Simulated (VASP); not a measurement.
Crystal: TmI4.

```
CELL_PARAMETERS angstrom
-4.19594 4.19594 2.59351
4.19594 -4.19594 2.59351
4.19594 4.19594 -2.59351
ATOMIC_POSITIONS crystal
Tm 0.00000 0.00000 0.00000
I 0.20015 0.39883 0.59897
I 0.79985 0.60117 0.40103
I 0.39883 0.79985 0.19868
I 0.60117 0.20015 0.80132
```

The cell was generated, and may not be a known phase.

| Property | Result |
| --- | --- |
| Program | VASP 6.6.1 |
| Task | relaxation of cell and atoms |
| Functional | PBE |
| Potentials or basis | VASP PAW PBE potentials, release 64 (Tm_3, I), 4f in core |
| Cutoff | 500 eV |
| k mesh | 4 × 4 × 4 |
| Occupations | gaussian, width 0.2 eV |
| Spin | no spin polarisation |

At the start: pressure -3.0 GPa; volume 36.53 Å³/atom.

Problem. How do energy, volume and symmetry change on relaxing?

Solution. Over 14 steps the energy falls by 509.2 meV/atom and the volume is 48.94 Å³/atom (+34.0 %); space group I4/m (No. 87, to 0.1 Å) before and after.

The path:
```tsv
step	energy change (eV)	largest force (eV/Å)	pressure (GPa)	volume (Å³)
1	0.0000	0.6800	-3.05	182.64
2	-0.2839	0.5810	-0.29	164.88
3	-0.2971	0.5409	0.68	160.62
4	-0.3609	0.4000	0.59	161.30
5	-0.4300	0.1749	0.67	163.12
6	-0.5002	0.2365	0.21	166.46
7	-0.7895	0.3488	-0.68	176.31
8	-1.5988	0.2646	-1.52	195.02
9	-2.5034	0.0207	-0.01	226.77
10	-2.5316	0.1450	0.56	231.99
11	-2.4780	0.2870	1.45	237.29
12	-2.5234	0.2049	0.91	234.28
13	-1.9939	0.9684	-2.76	299.65
14	-2.5461	0.0725	-0.04	244.68
```

Final structure:
```
Tm I
1.0
    -5.71634    5.71634    1.87202
     5.71634   -5.71634    1.87202
     5.71634    5.71634   -1.87202
Tm I
1 4
Cartesian
  0.0000 0.0000 0.0000
  4.8980 3.2871 0.0000
  0.8183 2.4292 1.8720
  2.4292 -0.8183 1.8720
  3.2871 6.5347 0.0000
```

Caveat: the volume moved by over 15 % at a fixed basis, so the end points are rough; this functional lacks dispersion, which binds layers or chains, so the pressure and a relaxed spacing across them are unreliable; an odd number of electrons without spin polarisation forces a metal; a magnetic or distorted state may lie lower; the run has no spin polarisation; the relaxation stopped at a loose force limit of 0.08 eV/Å, so its end isn't a converged minimum.

The PBE cell relaxation behind this (5 atoms in its input) took 8.6 min (wall time) on one MPI rank of AMD EPYC 9R45 (Zen 5). Launch command: `mpirun -np 1 vasp_std > vasp.out`. The host was shared with other jobs.
